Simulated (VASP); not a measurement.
Ba4Ge3S9Cl2: single point with PBE

Ba4Ge3S9Cl2:

```xyz
36
Lattice="9.8200 0.0000 0.0000 -4.9100 8.5044 0.0000 0.0000 0.0000 12.0544" Properties=species:S:1:pos:R:3 pbc="T T T"
Ba    2.0520    7.8564    0.3017
Ba    4.0422    5.7053    6.3289
Ba   -2.9199    6.3533    0.3017
Ba    2.8580    0.6480    6.3289
Ba    0.8678    2.7991    0.3017
Ba    7.8299    2.1511    6.3289
Ba    4.9100    2.8348    2.5058
Ba    0.0000    5.6696    8.5330
Ge    7.0728    2.8261   10.3360
Ge    1.0889    7.5383    4.3088
Ge    3.8361    4.7122   10.3360
Ge   -2.1628    5.6782    4.3088
Ge    3.8211    0.9661   10.3360
Ge    1.0739    3.7922    4.3088
S     7.3390    2.8913    0.4515
S     1.1655    7.8014    6.4787
S     3.6465    4.9101    0.4515
S    -2.4290    5.6131    6.4787
S     3.7445    0.7030    0.4515
S     1.2635    3.5943    6.4787
S     7.0438    0.6140    3.2326
S     2.9902    6.4071    9.2598
S     5.7664    5.7931    3.2326
S    -2.1338    7.8904    9.2598
S     1.9198    2.0973    3.2326
S    -0.8564    2.7113    9.2598
S     5.9746    0.9687    9.5690
S     2.1484    5.6585    3.5418
S     5.9938    4.6898    9.5690
S    -1.0646    7.5357    3.5418
S     2.7616    2.8459    9.5690
S    -1.0838    3.8146    3.5418
Cl    0.0000    5.6696   11.6659
Cl    4.9100    2.8348    5.6387
Cl    0.0000    0.0000   -0.0980
Cl    0.0000    0.0000    5.9292
```

```
Program                : VASP 6.6.1
Task                   : single point
Functional             : PBE
Potentials or basis    : VASP PAW PBE potentials, release 64 (Ba_sv, Ge_d, S, Cl)
Cutoff                 : 520 eV
k mesh                 : 4 × 4 × 3
Occupations            : fermi-dirac, width 0.02 eV
Spin                   : no spin polarisation
Dipole correction      : no
Further INCAR settings : LREAL = Auto; ALGO = Normal; EDIFF = 1e-07; NBANDS = 174
```

```yaml
Pressure: 1.4 GPa
Largest_force: 0.070 eV/Å
Band_gap_on_the_k_mesh: 2.53 eV (least direct gap 2.56 eV)
```

Forces on the atoms (eV/Å):
```
Ba  -0.035  0.002  0.010
Ba  -0.019 -0.029  0.010
Ba   0.016 -0.031  0.010
Ba   0.035 -0.002  0.010
Ba   0.019  0.029  0.010
Ba  -0.016  0.031  0.010
Ba   0.000  0.000  0.018
Ba   0.000  0.000  0.018
Ge   0.027 -0.001  0.009
Ge   0.014  0.023  0.009
Ge  -0.013  0.024  0.009
Ge  -0.027  0.001  0.009
Ge  -0.014 -0.023  0.009
Ge   0.013 -0.024  0.009
S    0.003 -0.003 -0.064
S    0.004  0.001 -0.064
S    0.001  0.004 -0.064
S   -0.003  0.003 -0.064
S   -0.004 -0.001 -0.064
S   -0.001 -0.004 -0.064
S    0.001 -0.054  0.045
S    0.047 -0.026  0.045
S    0.046  0.028  0.045
S   -0.001  0.054  0.045
S   -0.047  0.026  0.045
S   -0.046 -0.028  0.045
S   -0.017  0.029  0.004
S   -0.033 -0.001  0.004
S   -0.016 -0.029  0.004
S    0.017 -0.029  0.004
S    0.033  0.001  0.004
S    0.016  0.029  0.004
Cl   0.000  0.000  0.003
Cl   0.000  0.000  0.003
Cl   0.000  0.000 -0.033
Cl   0.000  0.000 -0.033
```

Stress tensor (GPa, compression positive):
```
1.48 0.00 0.00
0.00 1.48 0.00
0.00 0.00 1.38
```

Levels at points of the mesh, in eV from the valence-band top:
```
           k point  band 147  band 148  band 149  band 150  band 151  band 152  band 153  band 154
(0.00, 0.00, 0.00)     -0.16     -0.08     -0.08     -0.03      2.53      3.04      3.04      3.24
(0.50, 0.00, 0.00)     -0.15     -0.15     -0.01      0.00      2.70      2.87      3.08      3.47
```

Wall time 6.3 min on 1 × NVIDIA H100 80GB with 1 thread of Intel(R) Xeon(R) Platinum 8481C CPU @ 2.70GHz (Sapphire Rapids) (shared host), peak memory 2.3 GiB.

Caveat: spin-orbit coupling is left out, which moves the levels of the heavy elements. A k mesh can miss the band edges.
